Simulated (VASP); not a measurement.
Set up this calculation in VASP 6.6.1, as the native input.

```
Task                   : single point
Functional             : r2SCAN
Potentials or basis    : VASP PAW PBE potentials, release 64 (Si)
Cutoff                 : 550 eV
k mesh                 : 8 × 8 × 8
Occupations            : gaussian, width 0.02 eV
Spin                   : no spin polarisation
Dipole correction      : no
Further INCAR settings : ALGO = Normal; EDIFF = 1e-06; NBANDS = 11
```

Crystal: Si.

```xyz
2
Lattice="0.0000 2.7220 2.7220 2.7220 0.0000 2.7220 2.7220 2.7220 0.0000" Properties=species:S:1:pos:R:3 pbc="T T T"
Si    0.0000    0.0000    0.0000
Si    1.3610    1.3610    1.3610
```

The input as run:

POSCAR

```
Si
1.0
    0.0000000000      2.7219898880      2.7219898880
    2.7219898880      0.0000000000      2.7219898880
    2.7219898880      2.7219898880      0.0000000000
Si
2
Direct
    0.0000000000      0.0000000000      0.0000000000
    0.2500000000      0.2500000000      0.2500000000
```

INCAR.step1

```
SYSTEM = Si
PREC = Accurate ; ENCUT = 550
ISMEAR = 0 ; SIGMA = 0.02
LREAL = .FALSE. ; LASPH = .TRUE.
NELM = 120 ; NBANDS = 11
GGA = PE ; ALGO = Normal
EDIFF = 1E-5 ; LWAVE = .TRUE.
LCHARG = .FALSE. ; GGA_COMPAT = .FALSE.
```

INCAR.step2

```
SYSTEM = Si
PREC = Accurate ; ENCUT = 550
EDIFF = 1E-6 ; ISMEAR = 0
SIGMA = 0.02 ; LREAL = .FALSE.
LASPH = .TRUE. ; NELM = 120
ALGO = Normal ; ISIF = 2
LWAVE = .FALSE. ; LCHARG = .FALSE.
METAGGA = R2SCAN ; LMIXTAU = .TRUE.
NBANDS = 11 ; ISTART = 1
GGA_COMPAT = .FALSE.
```

KPOINTS

```
Automatic mesh
0
G
  8 8 8
  0 0 0
```

Potentials or basis: VASP PAW PBE potentials, release 64 (Si).

Command:

```console
$ cat potpaw_PBE.64/Si/POTCAR > POTCAR
$ cp INCAR.step1 INCAR
$ mpirun -np 1 vasp_std > vasp.out
$ cp INCAR.step2 INCAR
$ mpirun -np 1 vasp_std > vasp.out
```

It gave:

```yaml
Pressure: -0.2 GPa
Band_gap_on_the_k_mesh: 0.83 eV (least direct gap 2.75 eV)
```

Caveat: the PAW data sets were made with another functional, which shifts forces and pressure a little.

Run time: 49 s on 1 thread of Intel(R) Xeon(R) Processor (Emerald Rapids), on a shared host, peak memory 0.16 GiB.
